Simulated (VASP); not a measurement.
Here is a VASP 6.6.1 calculation.

Contents of INCAR:

```
SYSTEM = VO2
  PREC = Accurate
  ENCUT = 600
  EDIFF = 1E-6
  ISMEAR = 0
  SIGMA = 0.05
  LREAL = .False.
  LASPH = .True.
  NELM = 200
  ALGO = Normal
  ISIF = 2
  LWAVE = .False.
  LCHARG = .False.
  ISPIN = 2
  MAGMOM = 0.92 0.92 0 0 0 0
  LORBIT = 11
  LMAXMIX = 4
  GGA = PE
  NBANDS = 38
  GGA_COMPAT = .False.
```

The input KPOINTS:

```
regular mesh
0
Gamma
  6 6 10
  0 0 0
```

Contents of POSCAR:

```
VO2
1.0
    4.6176067895      0.0000000000      0.0000000000
    0.0000000000      4.6176067895      0.0000000000
    0.0000000000      0.0000000000      2.8521660417
V O
2 4
Direct
    0.0000000000      0.0000000000      0.0000000000
    0.5000000000      0.5000000000      0.5000000000
    0.3009078138      0.3009078138      0.0000000000
    0.1990921862      0.8009078138      0.5000000000
    0.6990921862      0.6990921862      0.0000000000
    0.8009078138      0.1990921862      0.5000000000
```

Potentials or basis: VASP PAW PBE potentials, release 64 (V_sv, O).

Launch:

```console
$ cat potpaw_PBE.64/V_sv/POTCAR potpaw_PBE.64/O/POTCAR > POTCAR
$ mpirun -np 1 vasp_std > vasp.out
```

Problem. Estimate the site moments.

Solution. V +1.06; O -0.06 μB.

Problem. Estimate the pressure.

Solution. -3.6 GPa.

Problem. Predict the band gap on the k mesh.

Solution. Zero (filled and empty bands overlap).

Problem. Predict the largest force.

Solution. 0.031 eV/Å.

Forces in eV/Å, atoms in the order of the input:
```
V    0.000  0.000  0.000
V    0.000  0.000  0.000
O   -0.022 -0.022  0.000
O    0.022 -0.022  0.000
O    0.022  0.022  0.000
O   -0.022  0.022  0.000
```

Caveat: the cell stands under tension; semilocal functionals often make such compounds metallic where correlation or magnetic order opens a gap, which also shifts bond lengths. With open d or f shells a metallic result of PBE can be an artefact of self-interaction; +U or a hybrid may open a gap.

Timing: the PBE single point behind this (6 atoms in its input) took 4.6 min of wall time on one MPI rank of Intel Xeon Platinum 8488C (Sapphire Rapids). The host was shared with other jobs.
